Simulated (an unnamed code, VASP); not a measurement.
Te in VASP and in the unnamed code

File INCAR:

```
SYSTEM = Te
PREC = Accurate ; ENCUT = 600
EDIFF = 1E-6 ; ISMEAR = -1
SIGMA = 0.05 ; LREAL = .False.
LASPH = .True. ; NELM = 60
ALGO = Normal ; ISIF = 3
LWAVE = .False. ; LCHARG = .False.
GGA = RP ; IBRION = 2
NSW = 80 ; EDIFFG = -0.01
```

The input KPOINTS:

```
regular mesh
0
Gamma
  5 5 3
  0 0 0
```

The input POSCAR:

```
Te
1.0
    4.4540012348      0.0000000000      0.0000000000
   -2.2270006174      3.8572782178      0.0000000000
    0.0000000000      0.0000000000      5.9240000000
Te
3
Direct
    0.2690000000      0.0000000000      0.3333333333
    0.0000000000      0.2690000000      0.6666666667
    0.7310000000      0.7310000000      0.0000000000
```

Input for the unnamed code:

```yaml
crystal:
  lattice:
    - [4.4540012348, 0.0, 0.0]
    - [-2.2270006174, 3.8572782178, 0.0]
    - [0.0, 0.0, 5.924]
  atoms:
    - { symbol: Te, position: [0.269, 0.0, 0.3333333333] }
    - { symbol: Te, position: [0.0, 0.269, 0.6666666667] }
    - { symbol: Te, position: [0.731, 0.731, 0.0] }
hamiltonian:
  xc: rpbe
  pseudopotentials:
    kind: paw
    paw:
      Te: "pseudopotentials/Te.paw"
basis:
  ecutwfc: 420
  fft_grid_basis: typed
kpoints:
  mp_grid: { grid: [5, 5, 3], shift: [0, 0, 0] }
magnetization:
  spin_polarized: false
scf:
  occupations: { method: fermi_dirac, width: 0.05 }
relax:
  max_steps: 60
  f_tol: 0.01
  cell: {}
```

Alike in both runs: task relaxation of cell and atoms; functional RPBE; k mesh 5 × 5 × 3; occupations fermi-dirac, width 0.05 eV; no spin polarisation.

|  | VASP | unnamed code |
| --- | --- | --- |
| version | VASP 6.6.1 | unnamed code |
| potentials or method | VASP PAW PBE potentials, release 64 (Te), cutoff 600 eV | plane waves (420 eV) with PAW, scalar-relativistic |
| valence electrons in the cell | 18 | 48 |

```csv
,VASP,unnamed code,unnamed code less VASP
relaxed volume (Å³/atom),72.09,71.57,-0.521
relaxed cell length with the largest relative difference (Å),6.574,6.549,-0.0248
```

VASP's potentials were made for PBE, not for RPBE. VASP's potentials hold 18 valence electrons a cell and the unnamed code's 48, so a difference there can come from the potentials and not from the codes.

Spin-orbit coupling is off throughout. Noted on VASP's run: the volume moved by over 15 %.
